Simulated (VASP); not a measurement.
A run of VASP 6.6.1 is set up as follows.

The input INCAR:

```
ALGO = Normal
EDIFF = 1E-6
ENCUT = 520
GGA = PE
ISIF = 2
ISMEAR = 0
ISYM = 0
LASPH = True
LCHARG = False
LREAL = Auto
LWAVE = False
NBANDS = 75
NELM = 100
PREC = Accurate
SIGMA = 0.1
```

KPOINTS

```
Automatic mesh
0
Gamma
  2 2 2
  0.5 0.5 0.5
```

Contents of POSCAR:

```
Na2S
1.0
   -6.5260000000     -3.2630000000     -3.2630000000
   -3.2630000000     -6.5260000000      3.2630000000
   -6.5260000000      3.2630000000      3.2630000000
Na S
12 6
Direct
    0.2916666667      0.6666666667      0.1250000000
    0.9583333333      0.3333333333      0.1250000000
    0.6250000000      0.0000000000      0.1250000000
    0.4583333333      0.3333333333      0.6250000000
    0.1250000000      1.0000000000      0.6250000000
    0.7916666667      0.6666666667      0.6250000000
    0.5416666667      0.6666666667      0.3750000000
    0.2083333333      0.3333333333      0.3750000000
    0.8750000000      0.0000000000      0.3750000000
    0.7083333333      0.3333333333      0.8750000000
    0.3750000000      0.0000000000      0.8750000000
    0.0416666667      0.6666666667      0.8750000000
    0.6666666667      0.6666666667      0.0000000000
    0.3333333333      0.3333333333      0.0000000000
    0.0000000000      0.0000000000      0.0000000000
    0.8333333333      0.3333333333      0.5000000000
    0.5000000000      1.0000000000      0.5000000000
    0.1666666667      0.6666666667      0.5000000000
```

Potentials or basis: VASP PAW PBE potentials, release 64 (Na_pv, S).

The run is started by

```sh
$ cat potpaw_PBE.64/Na_pv/POTCAR potpaw_PBE.64/S/POTCAR > POTCAR
$ mpirun -np 1 vasp_std > vasp.out
```

(1) Estimate the pressure.

(2) Estimate the band gap on the k mesh.

Answers

(1) 0.6 GPa.

(2) 3.29 eV.

Caveat: a shifted mesh leaves out Γ, where band edges can lie.

Cost: the PBE single point behind this (18 atoms in its input) took 4 min (wall time) on one MPI rank of Intel Xeon 6975P-C (Granite Rapids). The host was shared with other jobs.
